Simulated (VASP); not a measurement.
# Sc12H (a cell with a defect) in VASP: single point with LDA

Aim: the single point of Sc12H (a cell with a defect) with LDA.

Everything below comes from runs of VASP 6.6.1. Logs are shortened: lines on timing, memory, paths and dates and some standing lists are left out, and cuts for length are marked.

## Step 1: The cell of the first run

The cell holds a defect, 13 atoms: a = 6.620 Å, b = 9.930 Å, c = 5.276 Å, α = 90.00°, β = 90.00°, γ = 120.00°.

## Step 2: Single point, LDA

INCAR reads:

```
SYSTEM = Sc12H
ALGO = Normal
EDIFF = 1E-6
ENCUT = 520
ISIF = 2
ISMEAR = 0
LASPH = .True.
LCHARG = .True.
LELF = .True.
LREAL = .False.
LVHAR = .True.
LWAVE = .False.
NBANDS = 78
NELM = 80
PREC = Accurate
SIGMA = 0.05
```

KPOINTS reads:

```
k-points
0
Gamma
  3 2 3
  0 0 0
```

POSCAR reads:

```
Sc12H
1.0
    6.6200000000      0.0000000000      0.0000000000
   -4.9650000000      8.5996320000      0.0000000000
    0.0000000000      0.0000000000      5.2761400000
Sc H
12 1
Direct
   -0.0000308375     -0.0000393040      0.0006074517
    0.1720258709      0.2291760857      0.5006152225
   -0.0005762091      0.3318141986      0.0006121900
    0.1622854082      0.5527581878      0.5006273526
    0.0019878734      0.6684649994      0.0005932367
    0.1694690322      0.8866501497      0.5006023343
    0.5000422813     -0.0004872302      0.0005881193
    0.6660139237      0.2215299445      0.5006027133
    0.4998461762      0.3337086982      0.0006034715
    0.6692448094      0.5574392020      0.5006125690
    0.4989435030      0.6662765337      0.0006250782
    0.6598038734      0.8863346711      0.5006248886
    0.0008760395      0.0016008825      0.5006089679
```

Potentials or basis: VASP PAW LDA potentials, release 64 (Sc_sv, H).

Started as:

```console
$ cat potpaw_LDA.64/Sc_sv/POTCAR potpaw_LDA.64/H/POTCAR > POTCAR
$ mpirun -np 1 vasp_std > vasp.out
```

OUTCAR:

```text
SYSTEM = Sc12H
   EDIFF = 1E-6
   ENCUT = 520
   ISIF = 2
   ISMEAR = 0
   LASPH = .True.
   LREAL = .False.
   NELM = 80
   PREC = Accurate

 ion  position               nearest neighbor table
   1  1.000  1.000  0.001-   6 3.28   6 3.28  12 3.28  12 3.28   2 3.29   2 3.29   3 3.30   5 3.30
                             7 3.31   9 3.31   7 3.31  11 3.32
   2  0.172  0.229  0.501-  13 1.96   3 3.24   3 3.24   9 3.24   9 3.24   4 3.25  10 3.28   1 3.29
                             1 3.29   8 3.31   8 3.31   6 3.39  12 3.40
   3  0.999  0.332  0.001-   2 3.24   2 3.24   4 3.25   4 3.25   8 3.26   8 3.26   1 3.30   7 3.30
                             9 3.30  11 3.31   9 3.32   5 3.33
   4  0.162  0.553  0.501-   2 3.25   3 3.25   3 3.25   5 3.26   5 3.26  11 3.27  11 3.27   8 3.29
                            10 3.29   6 3.29  12 3.30  10 3.33
   5  0.002  0.668  0.001-   6 3.24   6 3.24  10 3.26  10 3.26   4 3.26   4 3.26   7 3.29   1 3.30
                            11 3.30  11 3.32   9 3.32   3 3.33
   6  0.169  0.887  0.501-  13 1.96   5 3.24   5 3.24  12 3.25   7 3.25   7 3.25   1 3.28   1 3.28
                            10 3.29   4 3.29   8 3.31  12 3.37   2 3.39
   7  0.500  1.000  0.001-  12 3.24  12 3.25   6 3.25   6 3.25   8 3.26   8 3.26   5 3.29   3 3.30
                            11 3.31   1 3.31   1 3.31   9 3.32
   8  0.666  0.222  0.501-   7 3.26   7 3.26   3 3.26   3 3.26   9 3.26   9 3.26   4 3.29   6 3.31
                            12 3.31   2 3.31   2 3.31  10 3.32
   9  0.500  0.334  0.001-   2 3.24   2 3.24   8 3.26   8 3.26  10 3.27  10 3.27   3 3.30  11 3.31
                             1 3.31   3 3.32   7 3.32   5 3.32
  10  0.669  0.557  0.501-   5 3.26   5 3.26  11 3.26  11 3.26   9 3.27   9 3.27   2 3.28   4 3.29
                             6 3.29  12 3.30   8 3.32   4 3.33
  11  0.499  0.666  0.001-  12 3.25  12 3.25  10 3.26  10 3.26   4 3.27   4 3.27   5 3.30   9 3.31
                             7 3.31   3 3.31   1 3.32   5 3.32
  12  0.660  0.886  0.501-  13 1.96   7 3.24   7 3.25  11 3.25  11 3.25   6 3.25   1 3.28   1 3.28
                            10 3.30   4 3.30   8 3.31   6 3.37   2 3.40
  13  0.001  0.002  0.501-   6 1.96  12 1.96   2 1.96

  LATTYP: Found a simple monoclinic cell.
 ALAT       =     6.6200000000
 B/A-ratio  =     0.7970000000
 C/A-ratio  =     1.3228756170
 COS(beta)  =    -0.1889822420

  Lattice vectors:

 A1 = (   6.6200000000,   0.0000000000,   0.0000000000)
 A2 = (   0.0000000000,   0.0000000000,   5.2761400000)
 A3 = (  -1.6550000000,  -8.5996320000,   0.0000000000)

Analysis of symmetry for initial positions (statically):
=====================================================================
 Subroutine PRICEL returns:
 Original cell was already a primitive cell.

 Routine SETGRP: Setting up the symmetry group for a
 simple monoclinic supercell.

 Subroutine GETGRP returns: Found  1 space group operations
 (whereof  1 operations were pure point group operations)
 out of a pool of  4 trial point group operations.

The static configuration has the point symmetry C_1 .

Analysis of symmetry for dynamics (positions and initial velocities):
=====================================================================
 Subroutine PRICEL returns:
 Original cell was already a primitive cell.

 Routine SETGRP: Setting up the symmetry group for a
 simple monoclinic supercell.

 Subroutine GETGRP returns: Found  1 space group operations
 (whereof  1 operations were pure point group operations)
 out of a pool of  4 trial point group operations.

The dynamic configuration has the point symmetry C_1 .

 Subroutine INISYM returns: Found  1 space group operations
 (whereof  1 operations are pure point group operations),
 and found     1 'primitive' translations

----------------------------------------------------------------------------------------

                                     Primitive cell

  volume of cell :     300.3683

  direct lattice vectors                    reciprocal lattice vectors
     6.620000000  0.000000000  0.000000000     0.151057402  0.087213034  0.000000000
    -4.965000000  8.599632000  0.000000000     0.000000000  0.116284046  0.000000000
     0.000000000  0.000000000  5.276140000     0.000000000  0.000000000  0.189532499

  length of vectors
     6.620000000  9.929999775  5.276140000     0.174426065  0.116284046  0.189532499

  position of ions in fractional coordinates (direct lattice)
     0.999969163  0.999960696  0.000607452
[... 68 lines left out ...]

 Subroutine IBZKPT returns following result:
 ===========================================

 Found     10 irreducible k-points:

 Following reciprocal coordinates:
            Coordinates               Weight
  0.000000  0.000000  0.000000      1.000000
  0.333333  0.000000  0.000000      2.000000
  0.000000  0.500000  0.000000      1.000000
  0.333333  0.500000  0.000000      2.000000
  0.000000  0.000000  0.333333      2.000000
  0.333333  0.000000  0.333333      2.000000
 -0.333333 -0.000000  0.333333      2.000000
  0.000000  0.500000  0.333333      2.000000
  0.333333  0.500000  0.333333      2.000000
 -0.333333  0.500000  0.333333      2.000000
   k-points           NKPTS =     10   k-points in BZ     NKDIM =     10   number of bands    NBANDS=     78
   number of dos      NEDOS =    301   number of ions     NIONS =     13
   total plane-waves  NPLWV = 160000
   dimension x,y,z NGX =    50 NGY =   80 NGZ =   40
   dimension x,y,z NGXF=   100 NGYF=  160 NGZF=   80
   ions per type =              12   1
   NGX,Y,Z   is equivalent  to a cutoff of  12.56, 13.39, 12.60 a.u.
   NGXF,Y,Z  is equivalent  to a cutoff of  25.11, 26.79, 25.21 a.u.
 SYSTEM =  Sc12H
   PREC   = accura    normal or accurate (medium, high low for compatibility)
   ISTART =      0    job   : 0-new  1-cont  2-samecut
   ICHARG =      2    charge: 1-file 2-atom 10-const
   ISPIN  =      1    spin polarized calculation?
   LNONCOLLINEAR =      F non collinear calculations
   LSORBIT =      F    spin-orbit coupling
   LASPH  =      T    aspherical Exc in radial PAW
   ENCUT  =  520.0 eV  38.22 Ry    6.18 a.u.  12.31 18.46  9.81*2*pi/ulx,y,z
   NELM   =     80;   NELMIN=  2; NELMDL= -5     # of ELM steps
   EDIFF  = 0.1E-05   stopping-criterion for ELM
   LREAL  =      F    real-space projection
   EDIFFG = 0.1E-04   stopping-criterion for IOM
   NSW    =      0    number of steps for IOM
   IBRION =     -1    ionic relax: 0-MD 1-quasi-New 2-CG
   NFREE  =      0    steps in history (QN), initial steepest desc. (CG)
   ISIF   =      2    stress and relaxation
   ISYM   =      2    0-nonsym 1-usesym 2-fastsym
   POTIM  = 0.5000    time-step for ionic-motion
   TEBEG  =    0.0;   TEEND  =   0.0 temperature during run
   PSTRESS=    0.0 pullay stress
   NELECT =     133.0000    total number of electrons
   NUPDOWN=      -1.0000    fix difference up-down
   EMIN   =  10.00;   EMAX   =-10.00  energy-range for DOS
   EFERMI =   0.00;   METHOD = LEGACY
   ISMEAR =     0;   SIGMA  =   0.05  broadening in eV -4-tet -1-fermi 0-gaus
   EFERMI_NEDOS =   21; number of points for ismear=-14 and -15
   IALGO  =     38    algorithm
   IMIX   =      4    mixing-type and parameters
     AMIX     =   0.40;   BMIX     =  1.00
     AMIX_MAG =   1.60;   BMIX_MAG =  1.00
  volume/ion in A,a.u.               =      23.11       155.92
  Fermi-wavevector in a.u.,A,eV,Ry     =   1.247788  2.357977 21.183915  1.556974
  Thomas-Fermi vector in A             =   2.381904
   LORBIT       =      0    0 simple, 1 ext, 2 COOP (PROOUT), +10 PAW based schemes
   GGA     = CA    functional components
   LHFCALC =     F    Hartree Fock is set to
   AEXX    =    0.0000 exact exchange contribution
   IVDW    =     0    specifies the selected vdW correction
   LEPSILON=     F    determine dielectric tensor
   LRPA    =     F    only Hartree local field effects (RPA)
 non-spin polarized calculation
 Gauss-broadening in eV      SIGMA  =   0.05
  energy-cutoff  :      520.00
  volume of cell :      300.37
 maximum number of plane-waves:      8103
 NGX is ok and might be reduce to    50

 number of electron     133.0000005 magnetization

 Free energy of the ion-electron system (eV)
  ---------------------------------------------------
  ext. energy  EPLUGINS =         0.00000000
  ---------------------------------------------------
  free energy    TOTEN  =       -84.63112316 eV

  energy without entropy =      -84.59597264  energy(sigma->0) =      -84.61354790

 E-fermi :   3.4256     XC(G=0): -10.1210

 val. band max:        3.4214826645   @ k =  -0.3333   0.5000   0.3333
 cond. band min:       3.4318916200   @ k =   0.0000   0.0000   0.0000
 fundamental gap:      0.0104089555
 Fermi energy:         3.4255508395

 k-point     1 :       0.0000    0.0000    0.0000
  band No.  band energies     occupation
      1     -45.5668      2.00000
      2     -45.3982      2.00000
      3     -45.3698      2.00000
      4     -45.3567      2.00000
      5     -45.3449      2.00000
      6     -45.3411      2.00000
[... 799 lines left out ...]
     77       4.3374      0.00000
     78       4.4194      0.00000

------------------------ aborting loop because EDIFF is reached ----------------------------------------

  FORCE on cell =-STRESS in cart. coord.  units (eV):
  Direction    XX          YY          ZZ          XY          YZ          ZX
  --------------------------------------------------------------------------------------
  -------------------------------------------------------------------------------------
  Total       -8.1736366     -8.0498958    -13.1851759     -0.0228727     -0.0000116      0.0001870
  in kB      -43.5985192    -42.9384806    -70.3302792     -0.1220038     -0.0000617      0.0009976
  external PRESSURE =     -52.2890930 kB  Pullay stress =       0.0000000 kB

 VOLUME and BASIS-vectors are now :
 -----------------------------------------------------------------------------
  energy-cutoff  :      520.00
  volume of cell :      300.37
      direct lattice vectors                 reciprocal lattice vectors
     6.620000000  0.000000000  0.000000000     0.151057402  0.087213034  0.000000000
    -4.965000000  8.599632000  0.000000000     0.000000000  0.116284046  0.000000000
     0.000000000  0.000000000  5.276140000     0.000000000  0.000000000  0.189532499

 POSITION                                       TOTAL-FORCE (eV/Angst)
 -----------------------------------------------------------------------------------
      1.65499      8.59929      0.00321         0.000843      0.000365      0.000047
      0.00095      1.97083      2.64132        -0.001159      0.012543     -0.000019
      4.96873      2.85348      0.00323         0.008735      0.000338      0.000042
     -1.67012      4.75352      2.64138        -0.001632     -0.002637     -0.000372
     -3.30577      5.74855      0.00313         0.005609      0.011327      0.000382
     -3.28033      7.62487      2.64125         0.007140     -0.012288     -0.000130
     -1.65230      8.59544      0.00310         0.001239     -0.014264      0.000491
      3.30912      1.90508      2.64125         0.001296      0.002775     -0.000021
      1.65212      2.86977      0.00318        -0.009151      0.003084      0.000003
      1.66272      4.79377      2.64130         0.000131     -0.001230      0.000019
     -0.00506      5.72973      0.00330        -0.005007      0.002892     -0.000158
     -0.03275      7.62215      2.64137        -0.007674     -0.007971     -0.000364
     -0.00215      0.01377      2.64128        -0.000370      0.005066      0.000080
 -----------------------------------------------------------------------------------
    total drift:                                0.000307     -0.000330     -0.000560

  FREE ENERGIE OF THE ION-ELECTRON SYSTEM (eV)
  ---------------------------------------------------
  free  energy   TOTEN  =       -84.6311231559 eV

  energy  without entropy=      -84.5959726377  energy(sigma->0) =      -84.61354790
```

It took 6.7 min on 1 thread of AMD EPYC 7R13 (Zen 3), shared host; peak memory 0.35 GiB.

What came out:

```
Free energy            : -84.6311 eV
Pressure               : -5.2 GPa
Largest force          : 0.014 eV/Å
Band gap on the k mesh : zero (an odd number of electrons rules out a gap without spin polarisation)
```

Forces on the atoms (eV/Å):
```
Sc   0.001  0.000  0.000
Sc  -0.001  0.013  0.000
Sc   0.009  0.000  0.000
Sc  -0.002 -0.003  0.000
Sc   0.006  0.011  0.000
Sc   0.007 -0.012  0.000
Sc   0.001 -0.014  0.000
Sc   0.001  0.003  0.000
Sc  -0.009  0.003  0.000
Sc   0.000 -0.001  0.000
Sc  -0.005  0.003  0.000
Sc  -0.008 -0.008  0.000
H    0.000  0.005  0.000
```

Caveat: the k points lie up to 0.40 Å⁻¹ apart, too coarse for converged energies and pressures of a metal.
